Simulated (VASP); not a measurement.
Write the native input for VASP 6.6.1 that does the following.

```
Task                   : single point
Functional             : PBE
Potentials or basis    : VASP PAW PBE potentials, release 64 (H, Mo_sv)
Cutoff                 : 500 eV
k mesh                 : 10 × 10 × 10
Occupations            : gaussian, width 0.1 eV
Spin                   : no spin polarisation
Hubbard terms          : Mo d U = 3.0 eV
Dipole correction      : no
Further INCAR settings : ALGO = Normal; EDIFF = 1e-06; NBANDS = 36
```

The structure of Mo4H lies in POSCAR:

```
Mo4H
1.0
    4.0406460038      0.0000000000      0.0000000000
    0.0000000000      4.0406460038      0.0000000000
    0.0000000000      0.0000000000      4.0406460038
H Mo
1 4
Direct
    0.5000000000      0.5000000000      0.5000000000
    0.0000000000      0.5000000000      0.5000000000
    0.5000000000      0.5000000000      0.0000000000
    0.5000000000      0.0000000000      0.5000000000
    0.0000000000      0.0000000000      0.0000000000
```

These files were run (other wordings do the same):

INCAR

```
PREC     = Accurate       # precision mode
ENCUT    = 500            # plane-wave cutoff, eV
EDIFF    = 1E-6           # SCF threshold, eV
ISMEAR   = 0              # smearing method
SIGMA    = 0.1            # smearing width, eV
LREAL    = False          # projectors in reciprocal space
LASPH    = True           # aspherical terms in the spheres
NELM     = 200            # most SCF steps
ALGO     = Normal         # electronic algorithm
ISIF     = 2              # what is computed and relaxed
LWAVE    = False          # write WAVECAR
LCHARG   = False          # write CHGCAR
LMAXMIX  = 4              # l up to which the mixer works
LDAU     = True           # DFT+U
LDAUTYPE = 2            
LDAUL    = -1 2           # shell
LDAUU    = 0 3            # U, eV
LDAUJ    = 0 0          
LDAUPRINT= 1            
GGA      = PE             # functional
NBANDS   = 36             # bands
GGA_COMPAT= False
```

KPOINTS

```
regular mesh
0
Gamma
  10 10 10
```

Potentials or basis: VASP PAW PBE potentials, release 64 (H, Mo_sv).

Launch:

```bash
$ cat potpaw_PBE.64/H/POTCAR potpaw_PBE.64/Mo_sv/POTCAR > POTCAR
$ mpirun -np 1 vasp_std > vasp.out
```

It gave:

| Quantity | Value |
| --- | --- |
| Pressure | 5.7 GPa |
| Band gap on the k mesh | zero (an odd number of electrons rules out a gap without spin polarisation) |

Caveat: the cell stands under pressure; U without spin polarisation on a metal has little footing; the U is typed as a test and isn't derived for this compound.

Wall time 79 s on 1 thread of Intel(R) Xeon(R) Processor (Emerald Rapids), with other jobs on the host, peak memory 0.23 GiB.
